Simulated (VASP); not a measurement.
# MoS2 in VASP: single point with r2SCAN

Aim: the single point of MoS2 with r2SCAN.

All numbers are computed with VASP 6.6.1; they aren't measurements. Logs are shortened: lines on timing, memory, paths and dates and some standing lists are left out, and cuts for length are marked.

**1. The cell of the first run**

The typed cell holds 6 atoms: a = 3.122 Å, b = 3.122 Å, c = 12.083 Å, α = 90.00°, β = 90.00°, γ = 120.00°.

**2. Single point, r2SCAN**

POSCAR reads:

```
MoS2
1.0
    3.1223289322      0.0000000277      0.0000000000
   -1.5611644897      2.7040161602      0.0000000000
    0.0000000000      0.0000000000     12.0827026900
Mo S
2 4
Direct
    0.6665634323      0.3334365677      0.2500000000
    0.3334365677      0.6665634323      0.7500000000
    0.6667512417      0.3333813841      0.6196322108
    0.3332487583      0.6666186159      0.3803677892
    0.6666186159      0.3332487583      0.8803677892
    0.3333813841      0.6667512417      0.1196322108
```

INCAR.step1 reads:

```
  ALGO = Normal
  EDIFF = 1E-5
  ENCUT = 550
  GGA = PE
  GGA_COMPAT = F
  ISMEAR = -1
  LASPH = T
  LCHARG = F
  LREAL = F
  LWAVE = T
  NBANDS = 35
  NELM = 120
  PREC = Accurate
  SIGMA = 0.01
```

INCAR.step2 reads:

```
  ALGO = Normal
  EDIFF = 1E-6
  ENCUT = 550
  GGA_COMPAT = F
  ISIF = 2
  ISMEAR = -1
  ISTART = 1
  LASPH = T
  LCHARG = F
  LMIXTAU = T
  LREAL = F
  LWAVE = F
  METAGGA = R2SCAN
  NBANDS = 35
  NELM = 120
  PREC = Accurate
  SIGMA = 0.01
```

KPOINTS reads:

```
Automatic mesh
0
Gamma
  4 4 1
  0.25 0.25 0.25
```

Potentials or basis: VASP PAW PBE potentials, release 64 (Mo_sv, S).

On the command line:

```bash
$ cat potpaw_PBE.64/Mo_sv/POTCAR potpaw_PBE.64/S/POTCAR > POTCAR
$ cp INCAR.step1 INCAR
$ mpirun -np 1 vasp_std > vasp.out
$ cp INCAR.step2 INCAR
$ mpirun -np 1 vasp_std > vasp.out
```

OUTCAR:

```text
EDIFF = 1E-6
   ENCUT = 550
   ISIF = 2
   ISMEAR = -1
   ISTART = 1
   LASPH = T
   LREAL = F
   METAGGA = R2SCAN
   NELM = 120
   PREC = Accurate

 ion  position               nearest neighbor table
   1  0.667  0.333  0.250-   6 2.39   4 2.39   6 2.39   4 2.39   4 2.39   6 2.39
   2  0.333  0.667  0.750-   5 2.39   3 2.39   5 2.39   3 2.39   3 2.39   5 2.39
   3  0.667  0.333  0.620-   2 2.39   2 2.39   2 2.39
   4  0.333  0.667  0.380-   1 2.39   1 2.39   1 2.39
   5  0.667  0.333  0.880-   2 2.39   2 2.39   2 2.39
   6  0.333  0.667  0.120-   1 2.39   1 2.39   1 2.39

  LATTYP: Found a hexagonal cell.
 ALAT       =     3.1223289322
 C/A-ratio  =     3.8697725167

  Lattice vectors:

 A1 = (   3.1223289322,   0.0000000277,   0.0000000000)
 A2 = (  -1.5611644897,   2.7040161602,   0.0000000000)
 A3 = (   0.0000000000,   0.0000000000,  12.0827026900)

Analysis of symmetry for initial positions (statically):
=====================================================================
 Subroutine PRICEL returns:
 Original cell was already a primitive cell.

 Routine SETGRP: Setting up the symmetry group for a
 hexagonal supercell.

 Subroutine GETGRP returns: Found  4 space group operations
 (whereof  2 operations were pure point group operations)
 out of a pool of 24 trial point group operations.

The static configuration has the point symmetry S_2 .
 The point group associated with its full space group is C_2h.

Analysis of symmetry for dynamics (positions and initial velocities):
=====================================================================
 Subroutine PRICEL returns:
 Original cell was already a primitive cell.

 Routine SETGRP: Setting up the symmetry group for a
 hexagonal supercell.

 Subroutine GETGRP returns: Found  4 space group operations
 (whereof  2 operations were pure point group operations)
 out of a pool of 24 trial point group operations.

The dynamic configuration has the point symmetry S_2 .
 The point group associated with its full space group is C_2h.

 Subroutine INISYM returns: Found  4 space group operations
 (whereof  2 operations are pure point group operations),
 and found     1 'primitive' translations

----------------------------------------------------------------------------------------

                                     Primitive cell

  volume of cell :     102.0122

  direct lattice vectors                    reciprocal lattice vectors
     3.122328932  0.000000028  0.000000000     0.320273750  0.184910139  0.000000000
    -1.561164490  2.704016160  0.000000000    -0.000000003  0.369820273  0.000000000
     0.000000000  0.000000000 12.082702690     0.000000000  0.000000000  0.082762940

  length of vectors
     3.122328932  3.122328932 12.082702690     0.369820273  0.369820273  0.082762940

  position of ions in fractional coordinates (direct lattice)
     0.666563432  0.333436568  0.250000000
     0.333436568  0.666563432  0.750000000
     0.666751242  0.333381384  0.619632211
     0.333248758  0.666618616  0.380367789
     0.666618616  0.333248758  0.880367789
     0.333381384  0.666751242  0.119632211

  ion indices of the primitive-cell ions
   primitive index   ion index
                 1           1
                 2           2
                 3           3
                 4           4
                 5           5
                 6           6

----------------------------------------------------------------------------------------

 KPOINTS: Automatic mesh

Automatic generation of k-mesh.
 Grid dimensions read from file:
 generate k-points for:    4    4    1

 Generating k-lattice:

  Cartesian coordinates                     Fractional coordinates (reciprocal lattice)
     0.080068437  0.046227535  0.000000000     0.250000000  0.000000000  0.000000000
    -0.000000001  0.092455068  0.000000000    -0.000000000  0.250000000  0.000000000
     0.000000000  0.000000000  0.082762940     0.000000000  0.000000000  1.000000000

  Length of vectors
     0.092455068  0.092455068  0.082762940

  Shift w.r.t. Gamma in fractional coordinates (k-lattice)
     0.250000000  0.250000000  0.250000000

 Subroutine IBZKPT returns following result:
 ===========================================

 Found     52 irreducible k-points:

 Following reciprocal coordinates:
            Coordinates               Weight
  0.062500  0.062500  0.250000      2.000000
 -0.062500  0.125000  0.250000      4.000000
 -0.125000  0.062500  0.250000      4.000000
 -0.062500 -0.062500  0.250000      2.000000
  0.312500  0.062500  0.250000      4.000000
 -0.062500  0.375000  0.250000      4.000000
[... 16 lines left out ...]
  0.312500  0.312500  0.250000      2.000000
 -0.312500 -0.375000  0.250000      4.000000
 [... further k-points ...]
   k-points           NKPTS =     52   k-points in BZ     NKDIM =     52   number of bands    NBANDS=     35
   number of dos      NEDOS =    301   number of ions     NIONS =      6
   total plane-waves  NPLWV =  55296
   dimension x,y,z NGX =    24 NGY =   24 NGZ =   96
   dimension x,y,z NGXF=    48 NGYF=   48 NGZF=  192
   ions per type =               2   4
   NGX,Y,Z   is equivalent  to a cutoff of  12.78, 12.78, 13.21 a.u.
   NGXF,Y,Z  is equivalent  to a cutoff of  25.56, 25.56, 26.42 a.u.
 SYSTEM =  unknown system
   PREC   = accura    normal or accurate (medium, high low for compatibility)
   ISTART =      1    job   : 0-new  1-cont  2-samecut
   ICHARG =      0    charge: 1-file 2-atom 10-const
   ISPIN  =      1    spin polarized calculation?
   LNONCOLLINEAR =      F non collinear calculations
   LSORBIT =      F    spin-orbit coupling
   LASPH  =      T    aspherical Exc in radial PAW
   ENCUT  =  550.0 eV  40.42 Ry    6.36 a.u.   5.97  5.97 23.10*2*pi/ulx,y,z
   NELM   =    120;   NELMIN=  2; NELMDL=  0     # of ELM steps
   EDIFF  = 0.1E-05   stopping-criterion for ELM
   LREAL  =      F    real-space projection
   EDIFFG = 0.1E-04   stopping-criterion for IOM
   NSW    =      0    number of steps for IOM
   IBRION =     -1    ionic relax: 0-MD 1-quasi-New 2-CG
   NFREE  =      0    steps in history (QN), initial steepest desc. (CG)
   ISIF   =      2    stress and relaxation
   ISYM   =      2    0-nonsym 1-usesym 2-fastsym
   POTIM  = 0.5000    time-step for ionic-motion
   TEBEG  =    0.0;   TEEND  =   0.0 temperature during run
   PSTRESS=    0.0 pullay stress
   NELECT =      52.0000    total number of electrons
   NUPDOWN=      -1.0000    fix difference up-down
   EMIN   =  10.00;   EMAX   =-10.00  energy-range for DOS
   EFERMI =   0.00;   METHOD = LEGACY
   ISMEAR =    -1;   SIGMA  =   0.01  broadening in eV -4-tet -1-fermi 0-gaus
   EFERMI_NEDOS =   21; number of points for ismear=-14 and -15
   IALGO  =     38    algorithm
   IMIX   =      4    mixing-type and parameters
     AMIX     =   0.40;   BMIX     =  1.00
     AMIX_MAG =   1.60;   BMIX_MAG =  1.00
  volume/ion in A,a.u.               =      17.00       114.74
  Fermi-wavevector in a.u.,A,eV,Ry     =   1.307752  2.471292 23.268878  1.710214
  Thomas-Fermi vector in A             =   2.438465
   LORBIT       =      0    0 simple, 1 ext, 2 COOP (PROOUT), +10 PAW based schemes
   METAGGA = R2SCAN    functional components
   LHFCALC =     F    Hartree Fock is set to
   AEXX    =    0.0000 exact exchange contribution
   IVDW    =     0    specifies the selected vdW correction
   LEPSILON=     F    determine dielectric tensor
   LRPA    =     F    only Hartree local field effects (RPA)
 non-spin polarized calculation
  energy-cutoff  :      550.00
  volume of cell :      102.01
 maximum number of plane-waves:      3012
   NGX = 11   NGY = 11   NGZ = 47

 number of electron      51.9999999 magnetization

 Free energy of the ion-electron system (eV)
  ---------------------------------------------------
  ext. energy  EPLUGINS =         0.00000000
  ---------------------------------------------------
  free energy    TOTEN  =       -89.87520063 eV

  energy without entropy =      -89.87520063  energy(sigma->0) =      -89.87520063

 E-fermi :   7.9474     XC(G=0): -11.8208

 val. band max:        7.6171466142   @ k =  -0.0625  -0.0625   0.2500
 cond. band min:       9.0514088049   @ k =   0.1875   0.1875   0.2500
 fundamental gap:      1.4342621907
 Fermi energy:         7.9473910182

 k-point     1 :       0.0625    0.0625    0.2500
  band No.  band energies     occupation
      1     -55.4144      2.00000
      2     -55.4144      2.00000
      3     -28.8651      2.00000
      4     -28.8650      2.00000
      5     -28.6402      2.00000
      6     -28.6402      2.00000
[... 27 lines left out ...]
     34      10.7716      0.00000
     35      15.2828      0.00000

 k-point     2 :      -0.0625    0.1250    0.2500
  band No.  band energies     occupation
      1     -55.4144      2.00000
      2     -55.4144      2.00000
      3     -28.8651      2.00000
      4     -28.8650      2.00000
      5     -28.6403      2.00000
      6     -28.6403      2.00000
[... 27 lines left out ...]
     34      10.7687      0.00000
     35      15.2702      0.00000

 k-point     3 :      -0.1250    0.0625    0.2500
  band No.  band energies     occupation
      1     -55.4144      2.00000
      2     -55.4144      2.00000
      3     -28.8651      2.00000
      4     -28.8650      2.00000
      5     -28.6403      2.00000
      6     -28.6403      2.00000
[... 27 lines left out ...]
     34      10.7686      0.00000
     35      15.2706      0.00000
[... 723 lines left out ...]
 k-point    23 :       0.3125    0.3125    0.2500
  band No.  band energies     occupation
      1     -55.3607      2.00000
      2     -55.3607      2.00000
      3     -28.9576      2.00000
      4     -28.9576      2.00000
      5     -28.8790      2.00000
      6     -28.8790      2.00000
[... 27 lines left out ...]
     34      12.8038      0.00000
     35      14.5486      0.00000

 k-point    24 :      -0.3125   -0.3750    0.2500
  band No.  band energies     occupation
      1     -55.3607      2.00000
      2     -55.3607      2.00000
      3     -28.9578      2.00000
      4     -28.9578      2.00000
      5     -28.8789      2.00000
      6     -28.8789      2.00000
[... 27 lines left out ...]
     34      12.8046      0.00000
     35      14.5490      0.00000

 [... further k-points ...]

------------------------ aborting loop because EDIFF is reached ----------------------------------------

  FORCE on cell =-STRESS in cart. coord.  units (eV):
  Direction    XX          YY          ZZ          XY          YZ          ZX
  --------------------------------------------------------------------------------------
  -------------------------------------------------------------------------------------
  Total        4.2333483      4.2275163      1.4636655     -0.0050507      0.0104656      0.0060423
  in kB       66.4878914     66.3962949     22.9879583     -0.0793249      0.1643696      0.0948990
  external PRESSURE =      51.9573816 kB  Pullay stress =       0.0000000 kB

 VOLUME and BASIS-vectors are now :
 -----------------------------------------------------------------------------
  energy-cutoff  :      550.00
  volume of cell :      102.01
      direct lattice vectors                 reciprocal lattice vectors
     3.122328932  0.000000028  0.000000000     0.320273750  0.184910139  0.000000000
    -1.561164490  2.704016160  0.000000000    -0.000000003  0.369820273  0.000000000
     0.000000000  0.000000000 12.082702690     0.000000000  0.000000000  0.082762940

 POSITION                                       TOTAL-FORCE (eV/Angst)
 -----------------------------------------------------------------------------------
      1.56068      0.90162      3.02068         0.008531     -0.004925      0.000000
      0.00048      1.80240      9.06203        -0.008531      0.004925      0.000000
      1.56135      0.90147      7.48683         0.003111     -0.004184      0.200918
     -0.00019      1.80255      4.59587        -0.003111      0.004184     -0.200918
      1.56115      0.90111     10.63722         0.005179     -0.000603     -0.200918
      0.00002      1.80291      1.44548        -0.005179      0.000603      0.200918
 -----------------------------------------------------------------------------------
    total drift:                               -0.000000      0.000000     -0.000000

  FREE ENERGIE OF THE ION-ELECTRON SYSTEM (eV)
  ---------------------------------------------------
  free  energy   TOTEN  =       -89.8752006338 eV

  energy  without entropy=      -89.8752006338  energy(sigma->0) =      -89.87520063
```

Run time: 9.9 min. Hardware: 1 thread of Intel Xeon (Emerald Rapids), shared host; peak memory 0.34 GiB.

What came out:

```
Free energy            : -89.8752 eV
Pressure               : 5.2 GPa
Largest force          : 0.201 eV/Å
Band gap on the k mesh : 1.43 eV (least direct gap 2.04 eV)
```

Forces on the atoms (eV/Å):
```
Mo   0.009 -0.005  0.000
Mo  -0.009  0.005  0.000
S    0.003 -0.004  0.201
S   -0.003  0.004 -0.201
S    0.005 -0.001 -0.201
S   -0.005  0.001  0.201
```

Levels at points of the mesh, in eV from the valence-band top:
```tsv
k point	band 23	band 24	band 25	band 26	band 27	band 28	band 29	band 30
(0.06, 0.06, 0.25)	-1.64	-1.26	-0.37	0.00	2.51	2.57	2.69	2.71
```

Caveat: the cell stands under pressure; the PAW data sets were made with another functional, which shifts forces and pressure a little; a shifted mesh leaves out Γ, where band edges can lie. A k mesh can miss the band edges.
